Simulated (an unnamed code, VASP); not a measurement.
## Two plane-wave programs on I

```xyz
4
Lattice="5.5518 0.0000 0.0000 -2.7759 4.8080 0.0000 0.0000 0.0000 9.7794" Properties=species:S:1:pos:R:3 pbc="T T T"
I     0.0000    0.0000    7.3346
I     0.0000    0.0000    2.4449
I     0.0000    3.2053    7.3346
I     2.7759    1.6027    2.4449
```

Alike in both runs: task relaxation of cell and atoms; functional PBE; k mesh 12 × 12 × 6; occupations gaussian, width 0.1 eV; no spin polarisation.

|  | VASP | unnamed code |
| --- | --- | --- |
| version | VASP 6.6.1 | unnamed code |
| potentials or method | VASP PAW PBE potentials, release 64 (I) | scalar-relativistic, plane waves, PAW |
| plane-wave cutoff (eV) | 600 | 420 |
| valence electrons in the cell | 28 | 68 |

The unnamed code gave:

```
gap on the k mesh at the Fermi level, each at its own relaxed structure (eV)  : none
relaxed volume (Å³/atom)                                                      : 65.26
relaxed length of the cell vector where the two differ most in proportion (Å) : 5.552
```

Question: Which values does VASP return?

Answer: gap on the k mesh at the Fermi level, each at its own relaxed structure (eV): none; relaxed volume (Å³/atom): 65.20; relaxed length of the cell vector where the two differ most in proportion (Å): 5.549.

A gap of «none» marks a metal or a gap that the smearing closes. VASP's potentials hold 28 valence electrons a cell and the unnamed code's 68, so a difference there can come from the potentials and not from the codes.

Neither program's run includes spin-orbit coupling.
